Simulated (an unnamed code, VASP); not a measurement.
## Two plane-wave programs on GaSb

POSCAR

```
GaSb
1.0
   -0.0306587880      3.0352200114      3.0352200114
    3.0352200114     -0.0306587880      3.0352200114
    3.0352200114      3.0352200114     -0.0306587880
Ga Sb
1 1
Direct
   -0.0007094209     -0.0007094209     -0.0007094209
    0.2507094209      0.2507094209      0.2507094209
```

INCAR.step1

```
SYSTEM = GaSb
  ALGO = Normal
  EDIFF = 1E-5
  ENCUT = 550
  GGA = PE
  GGA_COMPAT = .False.
  ISMEAR = -1
  LASPH = .True.
  LCHARG = .False.
  LREAL = .False.
  LWAVE = .True.
  NBANDS = 21
  NELM = 120
  PREC = Accurate
  SIGMA = 0.02
```

File INCAR.step2:

```
SYSTEM = GaSb
  ALGO = Normal
  EDIFF = 1E-6
  ENCUT = 550
  GGA_COMPAT = .False.
  ISIF = 2
  ISMEAR = -1
  ISTART = 1
  LASPH = .True.
  LCHARG = .False.
  LMIXTAU = .True.
  LREAL = .False.
  LWAVE = .False.
  METAGGA = R2SCAN
  NBANDS = 21
  NELM = 120
  PREC = Accurate
  SIGMA = 0.02
```

File KPOINTS:

```
k-points
0
Gamma
  8 8 8
  0 0 0
```

Input for the unnamed code:

```yaml
crystal:
  lattice:
    - [-0.030658788, 3.0352200114, 3.0352200114]
    - [3.0352200114, -0.030658788, 3.0352200114]
    - [3.0352200114, 3.0352200114, -0.030658788]
  atoms:
    - { symbol: Ga, position: [-0.0007094209, -0.0007094209, -0.0007094209] }
    - { symbol: Sb, position: [0.2507094209, 0.2507094209, 0.2507094209] }
kpoints:
  mp_grid: { grid: [8, 8, 8] }
  band_path:
    path:
      - [0.0, 0.0, 0.0]
      - [-0.5, -0.5, 0.0]
      - [-0.375, -0.375, 0.25]
      - [-0.375, 0.0, 0.375]
      - [0.0, 0.0, 0.5]
      - [-0.5, -0.25, 0.25]
      - [-0.009115, 0.000651, 0.007812]
    npoints: 1
hamiltonian:
  xc: r2scan
scf:
  occupations: { method: fermi_dirac, width: 0.02 }
  n_extra_bands: 4
output:
  forces: true
  stress: true
  eigenvalues: true
```

Change from the starting cell: shear_111 strain -1.5%.

Alike in both runs: task single point; functional r2SCAN; k mesh 8 × 8 × 8; occupations fermi-dirac, width 0.02 eV; no spin polarisation.

|  | VASP | unnamed code |
| --- | --- | --- |
| version | VASP 6.6.1 | unnamed code |
| potentials or method | VASP PAW PBE potentials, release 64 (Ga_d, Sb_d_GW) | plane waves, PAW |
| plane-wave cutoff (eV) | 550 | 500 |
| valence electrons in the cell | 28 | 28 |

|  | VASP | unnamed code | unnamed code less VASP |
| --- | --- | --- | --- |
| pressure (GPa) | 0.8 | 0.8 | +0.01 |
| traceless stress, the component that is largest in VASP (GPa) | 0.45 | 0.45 | -0.001 |

VASP's potentials were made for PBE, not for r2SCAN. With one functional, cell and mesh, what is left measures potentials, basis and numerics.

Neither program's run includes spin-orbit coupling.

How long it took:

- unnamed code: 4.7 s of wall time on 4 threads of an Arm Neoverse V2, started by `dft run input.yaml --threads 4 --pin off --max-ram 4608MiB --backend cpu --events-out ev --progress --plain --runs-dir out`.

Each time is that of a single run on a shared host, so it is rough. A time includes anything else that the run computed. The unnamed code was a development build. These times show the scale of the cost.
